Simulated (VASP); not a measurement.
MgO, 4 atoms in the cell. The cell holds a slab with vacuum, 4 atoms: a = 3.295 Å, b = 3.295 Å, c = 17.500 Å, α = 90.00°, β = 90.00°, γ = 120.00°.  This cell differs from its parent crystal: layers slid over each other.

* Program: VASP 6.6.1
* Task: single point
* Functional: PBE
* Dispersion: D3(BJ)
* Potentials or basis: VASP PAW PBE potentials, release 64 (Mg, O)
* Cutoff: 520 eV
* k mesh: 9 × 9 × 1
* Occupations: gaussian, width 0.05 eV
* Spin: no spin polarisation
* Dipole correction: yes
* Further INCAR settings: ALGO = Normal; EDIFF = 1e-06; NBANDS = 16; NELMDL = -8

Potentials or basis: VASP PAW PBE potentials, release 64 (Mg, O).

Command:

```sh
$ cat potpaw_PBE.64/Mg/POTCAR potpaw_PBE.64/O/POTCAR > POTCAR
$ mpirun -np 1 vasp_std > vasp.out
```

Hardware: 1 thread of Intel Xeon 8481C, on a shared host.

Question: How long does it take, and how much memory?

Answer: Wall time 99 s on 1 thread of Intel Xeon 8481C, with other jobs on the host, peak memory 0.34 GiB. Counts: scf iterations 23, k points 25.
